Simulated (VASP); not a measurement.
Write the native input for VASP 6.6.1 that does the following.

```
Task                   : single point
Functional             : LDA
Potentials or basis    : VASP PAW LDA potentials, release 64 (Ba_sv, O_h)
Cutoff                 : 1340 eV
k mesh                 : 10 × 10 × 10
Occupations            : gaussian, width 0.02 eV
Spin                   : no spin polarisation
Dipole correction      : no
Further INCAR settings : ALGO = Normal; EDIFF = 1e-06; NBANDS = 15
```

The structure of BaO lies in POSCAR:

```
BaO
1.0
    0.0000000000      2.7169876986      2.7169876986
    2.7169876986      0.0000000000      2.7169876986
    2.7169876986      2.7169876986      0.0000000000
Ba O
1 1
Direct
    0.0000000000      0.0000000000      0.0000000000
    0.5000000000      0.5000000000      0.5000000000
```

These files were run (other wordings do the same):

INCAR

```
SYSTEM = BaO
  PREC = Accurate
  ENCUT = 1340
  EDIFF = 1E-6
  ISMEAR = 0
  SIGMA = 0.02
  LREAL = .FALSE.
  LASPH = .TRUE.
  NELM = 120
  ALGO = Normal
  ISIF = 2
  LWAVE = .FALSE.
  LCHARG = .FALSE.
  NBANDS = 15
  GGA_COMPAT = .FALSE.
```

KPOINTS

```
Automatic mesh
0
G
  10 10 10
  0 0 0
```

Potentials or basis: VASP PAW LDA potentials, release 64 (Ba_sv, O_h).

The run is started by

```console
$ cat potpaw_LDA.64/Ba_sv/POTCAR potpaw_LDA.64/O_h/POTCAR > POTCAR
$ mpirun -np 1 vasp_std > vasp.out
```

It gave:

```json
{
 "Pressure": "2.2 GPa",
 "Band gap on the k mesh": "1.60 eV"
}
```

Caveat: spin-orbit coupling is left out, which moves the levels of the heavy elements.

Run time: 2 min on 1 thread of Intel(R) Xeon(R) Platinum 8259CL CPU @ 2.50GHz (Skylake/Cascade Lake) (shared host), peak memory 0.35 GiB.
